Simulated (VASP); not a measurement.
Write the native input for VASP 6.6.1 that does the following.

* Task: single point
* Functional: PBE
* Potentials or basis: VASP PAW PBE potentials, release 64 (Cd, F, Ca_sv)
* Cutoff: 520 eV
* k mesh: 4 × 4 × 6
* Occupations: fermi-dirac, width 0.02 eV
* Spin: no spin polarisation
* Dipole correction: no
* Further INCAR settings: ALGO = Normal; EDIFF = 1e-06; NBANDS = 63

The structure of CaCd3F8 lies in POSCAR:

```
CaCd3F8
1.0
    3.8845487190     -5.4900155865      0.0000000000
    3.8845487190      5.4900155865      0.0000000000
    0.0000000000      0.0000000000      3.8797908212
Cd F Ca
3 8 1
Direct
    0.0000000000      0.5000000000      0.0000000000
    0.5000000000      0.5000000000      0.5000000000
    0.5000000000      0.0000000000      0.0000000000
    0.3750563736      0.1253008890      0.5000000000
    0.1253008890      0.3750563736      0.5000000000
    0.8750079157      0.1249920843      0.0000000000
    0.6249144389      0.3750855611      0.0000000000
    0.3750855611      0.6249144389      0.0000000000
    0.1249920843      0.8750079157      0.0000000000
    0.8746991110      0.6249436264      0.5000000000
    0.6249436264      0.8746991110      0.5000000000
    0.0000000000      0.0000000000      0.5000000000
```

These files were run (other wordings do the same):

INCAR

```
PREC = Accurate
ENCUT = 520
EDIFF = 1E-6
ISMEAR = -1
SIGMA = 0.02
LREAL = False
LASPH = True
NELM = 80
ALGO = Normal
ISIF = 2
LWAVE = False
LCHARG = True
GGA = PE
LELF = True
LVHAR = True
NBANDS = 63
```

KPOINTS

```
Automatic mesh
0
Gamma
  4 4 6
```

Potentials or basis: VASP PAW PBE potentials, release 64 (Cd, F, Ca_sv).

Launch:

```bash
$ cat potpaw_PBE.64/Cd/POTCAR potpaw_PBE.64/F/POTCAR potpaw_PBE.64/Ca_sv/POTCAR > POTCAR
$ mpirun -np 1 vasp_std > vasp.out
```

Results of the run:

```yaml
Pressure: 0.4 GPa
Largest_force: 0.013 eV/Å
Band_gap_on_the_k_mesh: 3.44 eV (least direct gap 3.57 eV)
```

Wall time 5.7 min on 1 thread of Intel(R) Xeon(R) Processor (Emerald Rapids), on a shared host, peak memory 0.41 GiB.
